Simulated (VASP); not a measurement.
# HfO2 in VASP: a series of runs

HfO2 is run at these levels: HSE06; tasks: single point.

Everything below comes from runs of VASP 6.6.1. Logs are shortened: lines on timing, memory, paths and dates and some standing lists are left out, and cuts for length are marked.

### Step 1. The cell of the first run

The cell holds a slab with vacuum, 3 atoms: a = 3.034 Å, b = 3.034 Å, c = 29.684 Å, α = 90.00°, β = 90.00°, γ = 120.00°.

### Step 2. Single point, HSE06 (strain -2.0%)

File POSCAR:

```
HfO2
1.0
    3.0340196968      0.0000000000      0.0000000000
   -1.5170098484      2.6275381330      0.0000000000
    0.0000000000      0.0000000000     29.6840926408
Hf O
1 2
Direct
    0.3333333333      0.6666666667      0.3031926934
    0.6666666667      0.3333333333      0.3423803488
    0.6666666667      0.3333333333      0.2640050381
```

File INCAR.step1:

```
SYSTEM = HfO2
ALGO = Normal ; DIPOL = 0.5 0.5 0.303
EDIFF = 1E-5 ; ENCUT = 520
GGA = PE ; IDIPOL = 3
ISIF = 2 ; ISMEAR = 0
LASPH = .True. ; LCHARG = .False.
LDIPOL = .True. ; LREAL = .False.
LWAVE = .True. ; NBANDS = 18
NELM = 80 ; PREC = Accurate
SIGMA = 0.01
```

File INCAR.step2:

```
SYSTEM = HfO2
ALGO = Normal ; DIPOL = 0.5 0.5 0.303
EDIFF = 1E-6 ; ENCUT = 520
GGA = PE ; HFSCREEN = 0.2079
IDIPOL = 3 ; ISIF = 2
ISMEAR = 0 ; ISTART = 1
LASPH = .True. ; LCHARG = .False.
LDIPOL = .True. ; LHFCALC = .True.
LREAL = .False. ; LWAVE = .False.
NBANDS = 18 ; NELM = 80
PREC = Accurate ; PRECFOCK = Normal
SIGMA = 0.01
```

File KPOINTS:

```
k-points
0
Gamma
  6 6 1
  0 0 0
```

Potentials or basis: VASP PAW PBE potentials, release 64 (Hf_pv, O).

The run is started by

```
$ cat potpaw_PBE.64/Hf_pv/POTCAR potpaw_PBE.64/O/POTCAR > POTCAR
$ cp INCAR.step1 INCAR
$ mpirun -np 1 vasp_std > vasp.out
$ cp INCAR.step2 INCAR
$ mpirun -np 1 vasp_std > vasp.out
```

OUTCAR:

```text
SYSTEM = HfO2
   EDIFF = 1E-6
   ENCUT = 520
   GGA = PE
   HFSCREEN = 0.2079
   ISIF = 2
   ISMEAR = 0
   ISTART = 1
   LASPH = .True.
   LHFCALC = .True.
   LREAL = .False.
   NELM = 80
   PREC = Accurate
   PRECFOCK = Normal

 ion  position               nearest neighbor table
   1  0.333  0.667  0.303-   3 2.10   3 2.10   3 2.10   2 2.10   2 2.10   2 2.10
   2  0.667  0.333  0.342-   1 2.10   1 2.10   1 2.10
   3  0.667  0.333  0.264-   1 2.10   1 2.10   1 2.10

  LATTYP: Found a hexagonal cell.
 ALAT       =     3.0340196968
 C/A-ratio  =     9.7837508017

  Lattice vectors:

 A1 = (   3.0340196968,   0.0000000000,   0.0000000000)
 A2 = (  -1.5170098484,   2.6275381330,   0.0000000000)
 A3 = (   0.0000000000,   0.0000000000,  29.6840926408)

Analysis of symmetry for initial positions (statically):
=====================================================================
 Subroutine PRICEL returns:
 Original cell was already a primitive cell.

 Routine SETGRP: Setting up the symmetry group for a
 hexagonal supercell.

 Subroutine GETGRP returns: Found 12 space group operations
 (whereof  6 operations were pure point group operations)
 out of a pool of 24 trial point group operations.

The static configuration has the point symmetry C_3v.
 The point group associated with its full space group is D_3h.

Analysis of symmetry for dynamics (positions and initial velocities):
=====================================================================
 Subroutine PRICEL returns:
 Original cell was already a primitive cell.

 Routine SETGRP: Setting up the symmetry group for a
 hexagonal supercell.

 Subroutine GETGRP returns: Found 12 space group operations
 (whereof  6 operations were pure point group operations)
 out of a pool of 24 trial point group operations.

The dynamic configuration has the point symmetry C_3v.
 The point group associated with its full space group is D_3h.

 Subroutine INISYM returns: Found 12 space group operations
 (whereof  6 operations are pure point group operations),
 and found     1 'primitive' translations

----------------------------------------------------------------------------------------

                                     Primitive cell

  volume of cell :     236.6417

  direct lattice vectors                    reciprocal lattice vectors
     3.034019697  0.000000000  0.000000000     0.329595751  0.190292195  0.000000000
    -1.517009848  2.627538133  0.000000000     0.000000000  0.380584391  0.000000000
     0.000000000  0.000000000 29.684092641     0.000000000  0.000000000  0.033688077

  length of vectors
     3.034019697  3.034019697 29.684092641     0.380584391  0.380584391  0.033688077

  position of ions in fractional coordinates (direct lattice)
     0.333333333  0.666666667  0.303192693
     0.666666667  0.333333333  0.342380349
     0.666666667  0.333333333  0.264005038

  ion indices of the primitive-cell ions
   primitive index   ion index
                 1           1
                 2           2
                 3           3

----------------------------------------------------------------------------------------

 KPOINTS: k-points

Automatic generation of k-mesh.
 Grid dimensions read from file:
 generate k-points for:    6    6    1

 Generating k-lattice:

  Cartesian coordinates                     Fractional coordinates (reciprocal lattice)
     0.054932625  0.031715366  0.000000000     0.166666667  0.000000000  0.000000000
     0.000000000  0.063430732  0.000000000     0.000000000  0.166666667  0.000000000
     0.000000000  0.000000000  0.033688077     0.000000000  0.000000000  1.000000000

  Length of vectors
     0.063430732  0.063430732  0.033688077

  Shift w.r.t. Gamma in fractional coordinates (k-lattice)
     0.000000000  0.000000000  0.000000000

 Subroutine IBZKPT returns following result:
 ===========================================

 Found      7 irreducible k-points:

 Following reciprocal coordinates:
            Coordinates               Weight
  0.000000  0.000000  0.000000      1.000000
  0.166667 -0.000000  0.000000      6.000000
  0.333333 -0.000000  0.000000      6.000000
  0.500000 -0.000000  0.000000      3.000000
  0.166667  0.166667  0.000000      6.000000
  0.333333  0.166667  0.000000     12.000000
  0.333333  0.333333  0.000000      2.000000
   k-points           NKPTS =      7   k-points in BZ     NKDIM =     36   number of bands    NBANDS=     18
   number of dos      NEDOS =    301   number of ions     NIONS =      3
   total plane-waves  NPLWV = 129024
   dimension x,y,z NGX =    24 NGY =   24 NGZ =  224
   dimension x,y,z NGXF=    48 NGYF=   48 NGZF=  448
   ions per type =               1   2
   NGX,Y,Z   is equivalent  to a cutoff of  13.15, 13.15, 12.55 a.u.
   NGXF,Y,Z  is equivalent  to a cutoff of  26.30, 26.30, 25.09 a.u.
 SYSTEM =  HfO2
   PREC   = accura    normal or accurate (medium, high low for compatibility)
   ISTART =      1    job   : 0-new  1-cont  2-samecut
   ICHARG =      0    charge: 1-file 2-atom 10-const
   ISPIN  =      1    spin polarized calculation?
   LNONCOLLINEAR =      F non collinear calculations
   LSORBIT =      F    spin-orbit coupling
   LASPH  =      T    aspherical Exc in radial PAW
   ENCUT  =  520.0 eV  38.22 Ry    6.18 a.u.   5.64  5.64 55.19*2*pi/ulx,y,z
   NELM   =     80;   NELMIN=  2; NELMDL=  0     # of ELM steps
   EDIFF  = 0.1E-05   stopping-criterion for ELM
   LREAL  =      F    real-space projection
   EDIFFG = 0.1E-04   stopping-criterion for IOM
   NSW    =      0    number of steps for IOM
   IBRION =     -1    ionic relax: 0-MD 1-quasi-New 2-CG
   NFREE  =      0    steps in history (QN), initial steepest desc. (CG)
   ISIF   =      2    stress and relaxation
   ISYM   =      3    0-nonsym 1-usesym 2-fastsym
   POTIM  = 0.5000    time-step for ionic-motion
   TEBEG  =    0.0;   TEEND  =   0.0 temperature during run
   PSTRESS=    0.0 pullay stress
   NELECT =      22.0000    total number of electrons
   NUPDOWN=      -1.0000    fix difference up-down
   EMIN   =  10.00;   EMAX   =-10.00  energy-range for DOS
   EFERMI =   0.00;   METHOD = LEGACY
   ISMEAR =     0;   SIGMA  =   0.01  broadening in eV -4-tet -1-fermi 0-gaus
   EFERMI_NEDOS =   21; number of points for ismear=-14 and -15
   IALGO  =     38    algorithm
   IMIX   =      1    mixing-type and parameters
     AMIX     =   0.40;   BMIX     =  1.00
     AMIX_MAG =   1.60;   BMIX_MAG =  1.00
  volume/ion in A,a.u.               =      78.88       532.31
  Fermi-wavevector in a.u.,A,eV,Ry     =   0.741627  1.401471  7.483341  0.550010
  Thomas-Fermi vector in A             =   1.836312
   LORBIT       =      0    0 simple, 1 ext, 2 COOP (PROOUT), +10 PAW based schemes
   GGA     = PE    functional components
   LHFCALC =     T    Hartree Fock is set to
   PRECFOCK=normal    Normal, Fast or Accurate (Low or Medium for compatibility)
   ENCUT4O =  -1.0   cutoff for four orbital integrals eV
   NKREDX  =     1    reduce k-point grid by
   NKREDY  =     1    reduce k-point grid by
   NKREDZ  =     1    reduce k-point grid by
   AEXX    =    0.2500 exact exchange contribution
   HFSCREEN=    0.2079 screening length (either q_TF or 0.3 A-1)
   HFSCREENC=   0.2079 screening length for correlation (either q_TF or 0.3 A-1)
   ENCUTFOCK=  -1.0 apply spherical cutoff to Coloumb kernel
   IVDW    =     0    specifies the selected vdW correction
   LEPSILON=     F    determine dielectric tensor
   LRPA    =     F    only Hartree local field effects (RPA)
 non-spin polarized calculation
 Gauss-broadening in eV      SIGMA  =   0.01
  energy-cutoff  :      520.00
  volume of cell :      236.64
 maximum number of plane-waves:      6423
 NGX is ok and might be reduce to    24
  NGX = 18; NGY = 18; NGZ =168

 dipolmoment           0.000000      0.000000     -0.000001 electrons x Angstroem

 number of electron      22.0000007 magnetization

 dipolmoment           0.000000      0.000000      0.000001 electrons x Angstroem

 Free energy of the ion-electron system (eV)
  ---------------------------------------------------
  ext. energy  EPLUGINS =         0.00000000
  ---------------------------------------------------
  free energy    TOTEN  =       -33.81433987 eV

  energy without entropy =      -33.81433987  energy(sigma->0) =      -33.81433987

 E-fermi :  -7.7566     XC(G=0):  -1.6569

 val. band max:       -7.9020166200   @ k =   0.1667   0.1667   0.0000
 cond. band min:      -4.1936803282   @ k =   0.3333   0.1667   0.0000
 fundamental gap:      3.7083362917
 Fermi energy:        -7.7566054538

 k-point     1 :       0.0000    0.0000    0.0000
  band No.  band energies     occupation
      1     -39.0788      2.00000
      2     -38.5287      2.00000
      3     -38.5287      2.00000
      4     -27.3711      2.00000
      5     -24.9796      2.00000
      6     -12.7451      2.00000
[... 10 lines left out ...]
     17       1.0684      0.00000
     18       1.4428      0.00000

 k-point     2 :       0.1667   -0.0000    0.0000
  band No.  band energies     occupation
      1     -38.9860      2.00000
      2     -38.9138      2.00000
      3     -38.5985      2.00000
      4     -26.9378      2.00000
      5     -25.1772      2.00000
      6     -12.3517      2.00000
[... 10 lines left out ...]
     17       1.7748      0.00000
     18       2.1906      0.00000

 k-point     3 :       0.3333   -0.0000    0.0000
  band No.  band energies     occupation
      1     -39.6034      2.00000
      2     -38.7931      2.00000
      3     -38.7349      2.00000
      4     -26.1895      2.00000
      5     -25.5781      2.00000
      6     -12.7077      2.00000
[... 10 lines left out ...]
     17       3.3173      0.00000
     18       3.8851      0.00000

 k-point     4 :       0.5000   -0.0000    0.0000
  band No.  band energies     occupation
      1     -39.9168      2.00000
      2     -38.8015      2.00000
      3     -38.6927      2.00000
      4     -25.8680      2.00000
      5     -25.7820      2.00000
      6     -12.8124      2.00000
[... 10 lines left out ...]
     17       6.0687      0.00000
     18       6.0911      0.00000

 k-point     5 :       0.1667    0.1667    0.0000
  band No.  band energies     occupation
      1     -39.3788      2.00000
      2     -38.8425      2.00000
      3     -38.7707      2.00000
      4     -26.3487      2.00000
      5     -25.4730      2.00000
      6     -12.2776      2.00000
[... 10 lines left out ...]
     17       2.6926      0.00000
     18       3.3626      0.00000

 k-point     6 :       0.3333    0.1667    0.0000
  band No.  band energies     occupation
      1     -39.7665      2.00000
      2     -38.9822      2.00000
      3     -38.6935      2.00000
      4     -25.8178      2.00000
      5     -25.7660      2.00000
      6     -12.2817      2.00000
[... 10 lines left out ...]
     17       5.4305      0.00000
     18       5.4887      0.00000

 k-point     7 :       0.3333    0.3333    0.0000
  band No.  band energies     occupation
      1     -39.6818      2.00000
      2     -39.2850      2.00000
      3     -38.6434      2.00000
      4     -25.8493      2.00000
      5     -25.6115      2.00000
      6     -12.6498      2.00000
[... 10 lines left out ...]
     17       7.2586      0.00000
     18       7.3371      0.00000

------------------------ aborting loop because EDIFF is reached ----------------------------------------

 vacuum level on the upper side and lower side of the slab       (xc-potential included)         0.001         0.001

  FORCE on cell =-STRESS in cart. coord.  units (eV):
  Direction    XX          YY          ZZ          XY          YZ          ZX
  --------------------------------------------------------------------------------------
  -------------------------------------------------------------------------------------
  Total        2.2327827      2.2327827     -1.0463219      0.0000000      0.0000000      0.0000000
  in kB       15.1170078     15.1170078     -7.0841005      0.0000000      0.0000000      0.0000000
  external PRESSURE =       7.7166384 kB  Pullay stress =       0.0000000 kB

 VOLUME and BASIS-vectors are now :
 -----------------------------------------------------------------------------
  energy-cutoff  :      520.00
  volume of cell :      236.64
      direct lattice vectors                 reciprocal lattice vectors
     3.034019697  0.000000000  0.000000000     0.329595751  0.190292195  0.000000000
    -1.517009848  2.627538133  0.000000000     0.000000000  0.380584391  0.000000000
     0.000000000  0.000000000 29.684092641     0.000000000  0.000000000  0.033688077

 POSITION                                       TOTAL-FORCE (eV/Angst)
 -----------------------------------------------------------------------------------
     -0.00000      1.75169      9.00000         0.000000     -0.000000     -0.000000
      1.51701      0.87585     10.16325        -0.000000     -0.000000     -0.420175
      1.51701      0.87585      7.83675        -0.000000      0.000000      0.420175
 -----------------------------------------------------------------------------------
    total drift:                               -0.000001      0.000000      0.000067

  FREE ENERGIE OF THE ION-ELECTRON SYSTEM (eV)
  ---------------------------------------------------
  free  energy   TOTEN  =       -33.8143398745 eV

  energy  without entropy=      -33.8143398745  energy(sigma->0) =      -33.81433987

 vacuum level on the upper side and lower side of the slab         1.667         1.667
```

Wall time 33 min (1 thread of Intel Xeon Platinum 8375C at 2.90GHz (Ice Lake), shared host); peak memory 0.49 GiB.

What came out:

```yaml
Free_energy: -33.8143 eV
Largest_force: 0.420 eV/Å
Band_gap_on_the_k_mesh: 3.71 eV (least direct gap 3.86 eV)
```

Forces in eV/Å, atoms in the order of the input:
```
Hf   0.000  0.000  0.000
O    0.000  0.000 -0.420
O    0.000  0.000  0.420
```

Caveat: the cell differs from its parent crystal (strain -2.0%); the PAW data sets were made with another functional, which shifts forces and pressure a little; spin-orbit coupling is left out, which moves the levels of the heavy elements.

### Step 3. Single point, HSE06

This run uses another cell than the first one.

File POSCAR:

```
HfO2
1.0
    3.0959384661      0.0000000000      0.0000000000
   -1.5479692331      2.6811613602      0.0000000000
    0.0000000000      0.0000000000     29.6840926408
Hf O
1 2
Direct
    0.3333333333      0.6666666667      0.3031926934
    0.6666666667      0.3333333333      0.3420374680
    0.6666666667      0.3333333333      0.2643479189
```

File INCAR.step1:

```
ALGO = Normal ; DIPOL = 0.5 0.5 0.303
EDIFF = 1E-5 ; ENCUT = 520
GGA = PE ; IDIPOL = 3
ISIF = 2 ; ISMEAR = 0
LASPH = T ; LCHARG = F
LDIPOL = T ; LREAL = F
LWAVE = T ; NBANDS = 18
NELM = 60 ; PREC = Accurate
SIGMA = 0.01
```

File INCAR.step2:

```
ALGO = Normal ; DIPOL = 0.5 0.5 0.303
EDIFF = 1E-7 ; ENCUT = 520
GGA = PE ; HFSCREEN = 0.2079
IDIPOL = 3 ; ISIF = 2
ISMEAR = 0 ; ISTART = 1
LASPH = T ; LCHARG = F
LDIPOL = T ; LHFCALC = T
LREAL = F ; LWAVE = F
NBANDS = 18 ; NELM = 60
PREC = Accurate ; PRECFOCK = Normal
SIGMA = 0.01
```

File KPOINTS:

```
k-points
0
Gamma
  6 6 1
```

Potentials or basis: VASP PAW PBE potentials, release 64 (Hf_pv, O).

The run is started by

```
$ cat potpaw_PBE.64/Hf_pv/POTCAR potpaw_PBE.64/O/POTCAR > POTCAR
$ cp INCAR.step1 INCAR
$ mpirun -np 1 vasp_std > vasp.out
$ cp INCAR.step2 INCAR
$ mpirun -np 1 vasp_std > vasp.out
```

Wall time 42 min (1 thread of Intel Xeon Platinum 8375C at 2.90GHz (Ice Lake), shared host); peak memory 0.5 GiB.

Results (log left out):

| Property | Result |
| --- | --- |
| Free energy | -33.8571 eV |
| Largest force | 0.411 eV/Å |
| Band gap on the k mesh | 3.54 eV (least direct gap 3.71 eV) |

Forces in eV/Å, atoms in the order of the input:
```
Hf   0.000  0.000  0.000
O    0.000  0.000 -0.411
O    0.000  0.000  0.411
```

Levels at points of the mesh, in eV from the valence-band top:
```tsv
k point	band 8	band 9	band 10	band 11	band 12	band 13	band 14	band 15
(0.00, 0.00, 0.00)	-3.28	-1.80	-1.80	-0.23	5.10	7.18	7.98	7.98
(0.50, 0.00, 0.00)	-3.03	-3.03	-1.64	-0.12	3.91	8.26	8.73	9.35
```

Caveat: the PAW data sets were made with another functional, which shifts forces and pressure a little; spin-orbit coupling is left out, which moves the levels of the heavy elements.
